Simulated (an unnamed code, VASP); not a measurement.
## Two plane-wave programs on SiB2

```
CELL_PARAMETERS angstrom
0.00062 -4.80551 -0.00216
-5.08031 2.40344 0.00741
3.01124 -0.00266 -4.86182
ATOMIC_POSITIONS crystal
Si 0.87779 0.26111 0.27757
Si 0.12216 0.73884 0.72239
Si 0.61660 0.73890 0.72249
Si 0.38340 0.26114 0.27756
B 0.78998 0.57975 0.94681
B 0.57186 0.77066 0.10562
B 0.19882 0.77060 0.10573
B 0.21002 0.42025 0.05316
B 0.42815 0.22933 0.89439
B 0.80120 0.22941 0.89428
B 0.97135 0.94262 0.32422
B 0.02869 0.05739 0.67578
```

Change from the starting cell: cell x1, atoms moved at random (sigma 0.05 Å) and cell strained at random (1.5 %), then relaxed without symmetry.

Alike in both runs: functional PBE; k mesh 6 × 6 × 4; occupations gaussian, width 0.2 eV; no spin polarisation.

The unnamed code relaxed the structure, and its values are those at the end. VASP's run is a single point on that final structure, the one shown.

```csv
,VASP,unnamed code
version,VASP 6.6.1,unnamed code
potentials or method,"VASP PAW PBE potentials, release 64 (Si, B)","scalar-relativistic, plane waves, PAW"
plane-wave cutoff (eV),520,420
valence electrons in the cell,40,40
```

```csv
,VASP,unnamed code,unnamed code less VASP
gap on the k mesh at the Fermi level (eV),none,none,-
pressure (GPa),0.0,0.1,+0.09
rms of the force components (eV/Å),0.010,0.008,-0.0017
```

A gap of «none» marks a metal or a gap that the smearing closes.

Run times:

- unnamed code: 262 s of wall time on 1 thread of an Intel Xeon at 2.5 GHz (Skylake/Cascade Lake), started by `dft run input.yaml --threads 1 --pin off --max-ram 2560MiB --backend cpu --events-out ev --progress --plain --runs-dir out`.

Each run was timed once on a shared host, so it is rough. The unnamed code's time covers its whole relaxation, of 6 steps. The unnamed code was a development build. These times show the scale of the cost.
